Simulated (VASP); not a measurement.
Set up this calculation in VASP 6.6.1, as the native input.

```
Task                   : electric field gradients
Functional             : PBE
Potentials or basis    : VASP PAW PBE potentials, release 64 (Cu, O)
Cutoff                 : 520 eV
k mesh                 : 16 × 16 × 16
Occupations            : fermi-dirac, width 0.08 eV
Spin                   : no spin polarisation
Dipole correction      : no
Further INCAR settings : ALGO = Normal; EDIFF = 1e-08; NBANDS = 16
```

The structure of CuO (rocksalt type) lies in POSCAR:

```
CuO
1.0
    0.0000000000      2.1573368487      2.1573368487
    2.1573368487      0.0000000000      2.1573368487
    2.1573368487      2.1573368487      0.0000000000
Cu O
1 1
Direct
    0.0000000000      0.0000000000      0.0000000000
    0.5000000000      0.5000000000      0.5000000000
```

This cell differs from its parent crystal: volume scaled by 1.05.

One way to write it, as run:

INCAR

```
PREC     = Accurate       # precision mode
ENCUT    = 520            # plane-wave cutoff, eV
EDIFF    = 1E-8           # SCF threshold, eV
ISMEAR   = -1             # smearing method
SIGMA    = 0.08           # smearing width, eV
LREAL    = False          # projectors in reciprocal space
LASPH    = True           # aspherical terms in the spheres
NELM     = 80             # most SCF steps
ALGO     = Normal         # electronic algorithm
ISIF     = 2              # what is computed and relaxed
LWAVE    = False          # write WAVECAR
LCHARG   = False          # write CHGCAR
GGA      = PE             # functional
LEFG     = True         
NBANDS   = 16             # bands
```

KPOINTS

```
regular mesh
0
Gamma
  16 16 16
```

Potentials or basis: VASP PAW PBE potentials, release 64 (Cu, O).

Command:

```sh
$ cat potpaw_PBE.64/Cu/POTCAR potpaw_PBE.64/O/POTCAR > POTCAR
$ mpirun -np 1 vasp_std > vasp.out
```

It gave:

- Pressure: -7.5 GPa

Caveat: without QUAD_EFG the Cq values of the log hold for a quadrupole moment of 1 mb, not for the nuclei; an odd number of electrons without spin polarisation forces a metal; a magnetic or distorted state may lie lower.

Wall time 73 s on 1 thread of Intel Xeon 8259CL (shared host), peak memory 0.17 GiB.
